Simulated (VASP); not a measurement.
# CaAlSiH (Cm) in VASP: single point with LDA

Aim: the single point of CaAlSiH with LDA.

Everything below comes from runs of VASP 6.6.1. Logs are shortened: lines on timing, memory, paths and dates and some standing lists are left out, and cuts for length are marked.

## (1) The cell of the first run

It takes space group Cm (No. 8, monoclinic). The conventional cell has a = 7.083 Å, b = 4.090 Å, c = 4.458 Å, α = 90.00°, β = 90.00°, γ = 90.00°. Within 3.2 Å of Ca (site symmetry m) lie 3 H at 2.32 to 2.50 Å and 3 Si at 3.07 Å and 3 Al at 3.12 Å. Al (site symmetry m) has 1 H at 1.76 Å within 2.3 Å. Si (site symmetry m) has 3 Al at 2.40 Å and 6 Ca at 3.07 to 3.43 Å and 6 H at 3.14 to 3.31 Å within 3.5 Å. Within 2.4 Å of H (site symmetry m) lie 1 Al at 1.76 Å and 2 Ca at 2.32 Å.

## (2) Single point, LDA (atoms displaced along a vibrational mode)

File INCAR:

```
SYSTEM = CaAlSiH
PREC = Accurate
ENCUT = 520
EDIFF = 1E-6
ISMEAR = 0
SIGMA = 0.03
LREAL = .False.
LASPH = .True.
NELM = 100
ALGO = Normal
ISIF = 2
LWAVE = .False.
LCHARG = .False.
GGA = CA
NBANDS = 17
```

File KPOINTS:

```
regular mesh
0
Gamma
  9 9 8
  0 0 0
```

File POSCAR:

```
CaAlSiH
1.0
    4.0895539121      0.0000000000      0.0000000000
   -2.0447769561      3.5416575780      0.0000000000
    0.0000000000      0.0000000000      4.4575778630
Ca Al Si H
1 1 1 1
Direct
    1.0001514380      0.0003028760      0.0070869358
    0.6667617839      0.3335235678      0.4641972688
    0.3336541535      0.6673083070      0.5658519479
    0.6491607394      0.2983214788      0.0695638475
```

Potentials or basis: VASP PAW LDA potentials, release 64 (Ca_sv, Al, Si, H).

Launch:

```
$ cat potpaw_LDA.64/Ca_sv/POTCAR potpaw_LDA.64/Al/POTCAR potpaw_LDA.64/Si/POTCAR potpaw_LDA.64/H/POTCAR > POTCAR
$ mpirun -np 1 vasp_std > vasp.out
```

OUTCAR:

```text
SYSTEM = CaAlSiH
   PREC = Accurate
   ENCUT = 520
   EDIFF = 1E-6
   ISMEAR = 0
   LREAL = .False.
   LASPH = .True.
   NELM = 100
   ISIF = 2
   GGA = CA

 ion  position               nearest neighbor table
   1  0.000  0.000  0.007-   3 3.07   3 3.07   3 3.07   2 3.12   2 3.12   2 3.12
   2  0.667  0.334  0.464-   4 1.76   3 2.40   3 2.40   3 2.40   1 3.12   1 3.12   1 3.12
   3  0.334  0.667  0.566-   2 2.40   2 2.40   2 2.40   1 3.07   1 3.07   1 3.07
   4  0.649  0.298  0.070-   2 1.76

  LATTYP: Found a hexagonal cell.
 ALAT       =     4.0895539121
 C/A-ratio  =     1.0899912212

  Lattice vectors:

 A1 = (   4.0895539121,   0.0000000000,   0.0000000000)
 A2 = (  -2.0447769561,   3.5416575780,   0.0000000000)
 A3 = (   0.0000000000,   0.0000000000,   4.4575778630)

Analysis of symmetry for initial positions (statically):
=====================================================================
 Subroutine PRICEL returns:
 Original cell was already a primitive cell.

 Routine SETGRP: Setting up the symmetry group for a
 hexagonal supercell.

 Subroutine GETGRP returns: Found  2 space group operations
 (whereof  2 operations were pure point group operations)
 out of a pool of 24 trial point group operations.

The static configuration has the point symmetry C_1h.

Analysis of symmetry for dynamics (positions and initial velocities):
=====================================================================
 Subroutine PRICEL returns:
 Original cell was already a primitive cell.

 Routine SETGRP: Setting up the symmetry group for a
 hexagonal supercell.

 Subroutine GETGRP returns: Found  2 space group operations
 (whereof  2 operations were pure point group operations)
 out of a pool of 24 trial point group operations.

The dynamic configuration has the point symmetry C_1h.

 Subroutine INISYM returns: Found  2 space group operations
 (whereof  2 operations are pure point group operations),
 and found     1 'primitive' translations

----------------------------------------------------------------------------------------

                                     Primitive cell

  volume of cell :      64.5627

  direct lattice vectors                    reciprocal lattice vectors
     4.089553912  0.000000000  0.000000000     0.244525447  0.141176833  0.000000000
    -2.044776956  3.541657578  0.000000000     0.000000000  0.282353666  0.000000000
     0.000000000  0.000000000  4.457577863     0.000000000  0.000000000  0.224337080

  length of vectors
     4.089553912  4.089553912  4.457577863     0.282353666  0.282353666  0.224337080

  position of ions in fractional coordinates (direct lattice)
     0.000151438  0.000302876  0.007086936
     0.666761784  0.333523568  0.464197269
     0.333654153  0.667308307  0.565851948
     0.649160739  0.298321479  0.069563847

  ion indices of the primitive-cell ions
   primitive index   ion index
                 1           1
                 2           2
                 3           3
                 4           4

----------------------------------------------------------------------------------------

 KPOINTS: regular mesh

Automatic generation of k-mesh.
 Grid dimensions read from file:
 generate k-points for:    9    9    8

 Generating k-lattice:

  Cartesian coordinates                     Fractional coordinates (reciprocal lattice)
     0.027169494  0.015686315  0.000000000     0.111111111  0.000000000  0.000000000
     0.000000000  0.031372630  0.000000000     0.000000000  0.111111111  0.000000000
     0.000000000  0.000000000  0.028042135     0.000000000  0.000000000  0.125000000

  Length of vectors
     0.031372630  0.031372630  0.028042135

  Shift w.r.t. Gamma in fractional coordinates (k-lattice)
     0.000000000  0.000000000  0.000000000

 Subroutine IBZKPT returns following result:
 ===========================================

 Found    185 irreducible k-points:

 Following reciprocal coordinates:
            Coordinates               Weight
  0.000000  0.000000  0.000000      1.000000
  0.111111  0.000000  0.000000      4.000000
  0.000000  0.111111  0.000000      2.000000
  0.222222  0.000000  0.000000      4.000000
  0.000000  0.222222  0.000000      2.000000
  0.333333  0.000000  0.000000      4.000000
[... 16 lines left out ...]
 -0.222222 -0.444444  0.000000      4.000000
  0.444444  0.333333  0.000000      4.000000
 [... further k-points ...]
   k-points           NKPTS =    185   k-points in BZ     NKDIM =    185   number of bands    NBANDS=     17
   number of dos      NEDOS =    301   number of ions     NIONS =      4
   total plane-waves  NPLWV =  32400
   dimension x,y,z NGX =    30 NGY =   30 NGZ =   36
   dimension x,y,z NGXF=    60 NGYF=   60 NGZF=   72
   ions per type =               1   1   1   1
   NGX,Y,Z   is equivalent  to a cutoff of  12.20, 12.20, 13.43 a.u.
   NGXF,Y,Z  is equivalent  to a cutoff of  24.39, 24.39, 26.85 a.u.
 SYSTEM =  CaAlSiH
   PREC   = accura    normal or accurate (medium, high low for compatibility)
   ISTART =      0    job   : 0-new  1-cont  2-samecut
   ICHARG =      2    charge: 1-file 2-atom 10-const
   ISPIN  =      1    spin polarized calculation?
   LNONCOLLINEAR =      F non collinear calculations
   LSORBIT =      F    spin-orbit coupling
   LASPH  =      T    aspherical Exc in radial PAW
   ENCUT  =  520.0 eV  38.22 Ry    6.18 a.u.   7.60  7.60  8.29*2*pi/ulx,y,z
   NELM   =    100;   NELMIN=  2; NELMDL= -5     # of ELM steps
   EDIFF  = 0.1E-05   stopping-criterion for ELM
   LREAL  =      F    real-space projection
   EDIFFG = 0.1E-04   stopping-criterion for IOM
   NSW    =      0    number of steps for IOM
   IBRION =     -1    ionic relax: 0-MD 1-quasi-New 2-CG
   NFREE  =      0    steps in history (QN), initial steepest desc. (CG)
   ISIF   =      2    stress and relaxation
   ISYM   =      2    0-nonsym 1-usesym 2-fastsym
   POTIM  = 0.5000    time-step for ionic-motion
   TEBEG  =    0.0;   TEEND  =   0.0 temperature during run
   PSTRESS=    0.0 pullay stress
   NELECT =      18.0000    total number of electrons
   NUPDOWN=      -1.0000    fix difference up-down
   EMIN   =  10.00;   EMAX   =-10.00  energy-range for DOS
   EFERMI =   0.00;   METHOD = LEGACY
   ISMEAR =     0;   SIGMA  =   0.03  broadening in eV -4-tet -1-fermi 0-gaus
   EFERMI_NEDOS =   21; number of points for ismear=-14 and -15
   IALGO  =     38    algorithm
   IMIX   =      4    mixing-type and parameters
     AMIX     =   0.40;   BMIX     =  1.00
     AMIX_MAG =   1.60;   BMIX_MAG =  1.00
  volume/ion in A,a.u.               =      16.14       108.92
  Fermi-wavevector in a.u.,A,eV,Ry     =   1.069478  2.021020 15.562115  1.143783
  Thomas-Fermi vector in A             =   2.205159
   LORBIT       =      0    0 simple, 1 ext, 2 COOP (PROOUT), +10 PAW based schemes
   GGA     = CA    functional components
   LHFCALC =     F    Hartree Fock is set to
   AEXX    =    0.0000 exact exchange contribution
   IVDW    =     0    specifies the selected vdW correction
   LEPSILON=     F    determine dielectric tensor
   LRPA    =     F    only Hartree local field effects (RPA)
 non-spin polarized calculation
 Gauss-broadening in eV      SIGMA  =   0.03
  energy-cutoff  :      520.00
  volume of cell :       64.56
 maximum number of plane-waves:      1763
   NGX = 15   NGY = 15   NGZ = 17

 number of electron      17.9999998 magnetization

 Free energy of the ion-electron system (eV)
  ---------------------------------------------------
  ext. energy  EPLUGINS =         0.00000000
  ---------------------------------------------------
  free energy    TOTEN  =       -17.65628266 eV

  energy without entropy =      -17.65628198  energy(sigma->0) =      -17.65628232

 E-fermi :   5.6114     XC(G=0):  -9.9537

 val. band max:        5.5484045515   @ k =   0.0000   0.0000   0.5000
 cond. band min:       5.6835162425   @ k =  -0.4444  -0.0000   0.2500
 fundamental gap:      0.1351116910
 Fermi energy:         5.6113623926

 k-point     1 :       0.0000    0.0000    0.0000
  band No.  band energies     occupation
      1     -35.0397      2.00000
      2     -16.4419      2.00000
      3     -16.3325      2.00000
      4     -16.3280      2.00000
      5      -4.9196      2.00000
      6       0.9955      2.00000
[... 9 lines left out ...]
     16       9.5156      0.00000
     17       9.7081      0.00000

 k-point     2 :       0.1111    0.0000    0.0000
  band No.  band energies     occupation
      1     -35.0389      2.00000
      2     -16.4401      2.00000
      3     -16.3425      2.00000
      4     -16.3337      2.00000
      5      -4.7782      2.00000
      6       0.9038      2.00000
[... 9 lines left out ...]
     16       9.7799      0.00000
     17      10.2156      0.00000

 k-point     3 :       0.0000    0.1111    0.0000
  band No.  band energies     occupation
      1     -35.0389      2.00000
      2     -16.4401      2.00000
      3     -16.3449      2.00000
      4     -16.3306      2.00000
      5      -4.7787      2.00000
      6       0.8882      2.00000
[... 9 lines left out ...]
     16       9.7987      0.00000
     17      10.2072      0.00000

 k-point     4 :       0.2222    0.0000    0.0000
  band No.  band energies     occupation
      1     -35.0368      2.00000
      2     -16.4355      2.00000
      3     -16.3750      2.00000
      4     -16.3407      2.00000
      5      -4.3656      2.00000
      6       0.4738      2.00000
[... 9 lines left out ...]
     16      10.6283      0.00000
     17      10.6876      0.00000
[... 343 lines left out ...]
      1     -35.0324      2.00000
      2     -16.4254      2.00000
      3     -16.4212      2.00000
      4     -16.3785      2.00000
      5      -2.6477      2.00000
      6      -1.3806      2.00000
[... 9 lines left out ...]
     16      11.3209      0.00000
     17      11.7105      0.00000

 k-point    23 :      -0.2222   -0.4444    0.0000
  band No.  band energies     occupation
      1     -35.0324      2.00000
      2     -16.4256      2.00000
      3     -16.4204      2.00000
      4     -16.3773      2.00000
      5      -2.6246      2.00000
      6      -1.4438      2.00000
[... 9 lines left out ...]
     16      11.3340      0.00000
     17      11.6851      0.00000

 k-point    24 :       0.4444    0.3333    0.0000
  band No.  band energies     occupation
      1     -35.0323      2.00000
      2     -16.4254      2.00000
      3     -16.4225      2.00000
      4     -16.3784      2.00000
      5      -2.6597      2.00000
      6      -1.3441      2.00000
[... 9 lines left out ...]
     16      11.3717      0.00000
     17      11.6476      0.00000

 [... further k-points ...]

------------------------ aborting loop because EDIFF is reached ----------------------------------------

  FORCE on cell =-STRESS in cart. coord.  units (eV):
  Direction    XX          YY          ZZ          XY          YZ          ZX
  --------------------------------------------------------------------------------------
  -------------------------------------------------------------------------------------
  Total       -0.0312880      0.2449157      0.0111250     -0.0000000     -0.1776454      0.0000000
  in kB       -0.7764381      6.0777903      0.2760770     -0.0000000     -4.4084211      0.0000000
  external PRESSURE =       1.8591431 kB  Pullay stress =       0.0000000 kB

 VOLUME and BASIS-vectors are now :
 -----------------------------------------------------------------------------
  energy-cutoff  :      520.00
  volume of cell :       64.56
      direct lattice vectors                 reciprocal lattice vectors
     4.089553912  0.000000000  0.000000000     0.244525447  0.141176833  0.000000000
    -2.044776956  3.541657578  0.000000000     0.000000000  0.282353666  0.000000000
     0.000000000  0.000000000  4.457577863     0.000000000  0.000000000  0.224337080

 POSITION                                       TOTAL-FORCE (eV/Angst)
 -----------------------------------------------------------------------------------
     -0.00000      0.00107      0.03159         0.000000     -0.069066     -0.003088
      2.04478      1.18123      2.06920         0.000000     -0.034976     -0.012907
     -0.00000      2.36338      2.52233         0.000000     -0.139050     -0.002076
      2.04478      1.05655      0.31009        -0.000000      0.243092      0.018071
 -----------------------------------------------------------------------------------
    total drift:                                0.000000      0.000024      0.000588

  FREE ENERGIE OF THE ION-ELECTRON SYSTEM (eV)
  ---------------------------------------------------
  free  energy   TOTEN  =       -17.6562826639 eV

  energy  without entropy=      -17.6562819807  energy(sigma->0) =      -17.65628232
```

Wall time 2.6 min (1 thread of Intel Xeon Platinum 8375C at 2.90GHz (Ice Lake), shared host); peak memory 0.33 GiB.

What came out:

- Free energy: -17.6563 eV
- Pressure: 0.2 GPa
- Largest force: 0.244 eV/Å
- Band gap on the k mesh: 0.14 eV (least direct gap 1.00 eV)

Forces on the atoms (eV/Å):
```
Ca   0.000 -0.069 -0.003
Al   0.000 -0.035 -0.013
Si   0.000 -0.139 -0.002
H    0.000  0.243  0.018
```

Caveat: the cell differs from its parent crystal (atoms displaced along a vibrational mode); an odd mesh through Γ misses points on the zone boundary, where band edges can lie.
